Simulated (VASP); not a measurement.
Wanted: the native input for a VASP 6.6.1 run.

* Task: single point
* Functional: PBE
* Potentials or basis: VASP PAW PBE potentials, release 64 (Y_sv, N)
* Cutoff: 600 eV
* k mesh: 10 × 10 × 10
* Occupations: gaussian, width 0.02 eV
* Spin: no spin polarisation
* Dipole correction: no
* Further INCAR settings: ALGO = Normal; EDIFF = 1e-06; NBANDS = 15

The structure of YN lies in POSCAR:

```
YN
1.0
    0.0000000000      2.6393985053      2.6393985053
    2.6393985053      0.0000000000      2.6393985053
    2.6393985053      2.6393985053      0.0000000000
Y N
1 1
Direct
    0.0000000000      0.0000000000      0.0000000000
    0.2500000000      0.2500000000      0.2500000000
```

The input as run:

INCAR

```
SYSTEM = YN
PREC = Accurate
ENCUT = 600
EDIFF = 1E-6
ISMEAR = 0
SIGMA = 0.02
LREAL = .False.
LASPH = .True.
NELM = 120
ALGO = Normal
ISIF = 2
LWAVE = .False.
LCHARG = .False.
GGA = PE
NBANDS = 15
GGA_COMPAT = .False.
```

KPOINTS

```
regular mesh
0
Gamma
  10 10 10
  0 0 0
```

Potentials or basis: VASP PAW PBE potentials, release 64 (Y_sv, N).

Launch:

```sh
$ cat potpaw_PBE.64/Y_sv/POTCAR potpaw_PBE.64/N/POTCAR > POTCAR
$ mpirun -np 1 vasp_std > vasp.out
```

Results of the run:

```yaml
Pressure: -0.2 GPa
Band_gap_on_the_k_mesh: 2.05 eV, indirect (least direct gap 2.22 eV)
```

Wall time 21 s on 1 thread of AMD EPYC 9R14 (Zen 4), on a shared host, peak memory 0.17 GiB.
